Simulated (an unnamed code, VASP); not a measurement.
**One calculation of Rb, two programs**

The input INCAR:

```
PREC     = Accurate       # precision mode
ENCUT    = 520            # plane-wave cutoff, eV
EDIFF    = 1E-6           # SCF threshold, eV
ISMEAR   = 0              # smearing method
SIGMA    = 0.15           # smearing width, eV
LREAL    = False          # projectors in reciprocal space
LASPH    = True           # aspherical terms in the spheres
NELM     = 100            # most SCF steps
ALGO     = Fast           # electronic algorithm
ISIF     = 2              # what is computed and relaxed
LWAVE    = False          # write WAVECAR
LCHARG   = True           # write CHGCAR
GGA      = PE             # functional
LELF     = True           # ELF
LVHAR    = True         
NBANDS   = 10             # bands
```

Contents of KPOINTS:

```
Automatic mesh
0
Gamma
  12 12 12
```

The input POSCAR:

```
Rb
1.0
   -2.8060000000      2.8235375000      2.8235375000
    2.8060000000     -2.7884625000      2.7884625000
    2.8060000000      2.7884625000     -2.7884625000
Rb
1
Direct
    0.0000000000      0.0000000000      0.0000000000
```

Input for the unnamed code:

```yaml
crystal:
  lattice:
    - [-2.806, 2.8235375, 2.8235375]
    - [2.806, -2.7884625, 2.7884625]
    - [2.806, 2.7884625, -2.7884625]
  atoms:
    - { symbol: Rb, position: [0.0, 0.0, 0.0] }
basis:
  ecutwfc: 420
kpoints:
  mp_grid: { grid: [12, 12, 12] }
hamiltonian:
  xc: pbe
scf:
  occupations: { method: gaussian, width: 0.15 }
output:
  forces: true
  stress: true
  eigenvalues: true
```

Change from the starting cell: strain +0.0125 x Voigt [0, 0, 0, 1, 0, 0], atoms carried along.

Alike in both runs: task single point; functional PBE; k mesh 12 × 12 × 12; occupations gaussian, width 0.15 eV; no spin polarisation.

|  | VASP | unnamed code |
| --- | --- | --- |
| version | VASP 6.6.1 | unnamed code |
| potentials or method | VASP PAW PBE potentials, release 64 (Rb_sv) | scalar-relativistic, plane waves, PAW |
| plane-wave cutoff (eV) | 520 | 420 |
| valence electrons in the cell | 9 | 9 |

|  | VASP | unnamed code | unnamed code less VASP |
| --- | --- | --- | --- |
| gap on the k mesh at the Fermi level (eV) | none | none | - |
| pressure (GPa) | 0.1 | 0.1 | 0.00 |

A gap of «none» marks a metal or a gap that the smearing closes.

Time and hardware:

- unnamed code: 13 s of wall time on 1 thread of an Arm Neoverse V1, started by `dft run input.yaml --threads 1 --pin off --max-ram 2560MiB --backend cpu --events-out ev --progress --plain --runs-dir out`.

Each run was timed once on a shared host, so it is rough. A time includes anything else that the run computed. The unnamed code was a development build. These times show the scale of the cost.
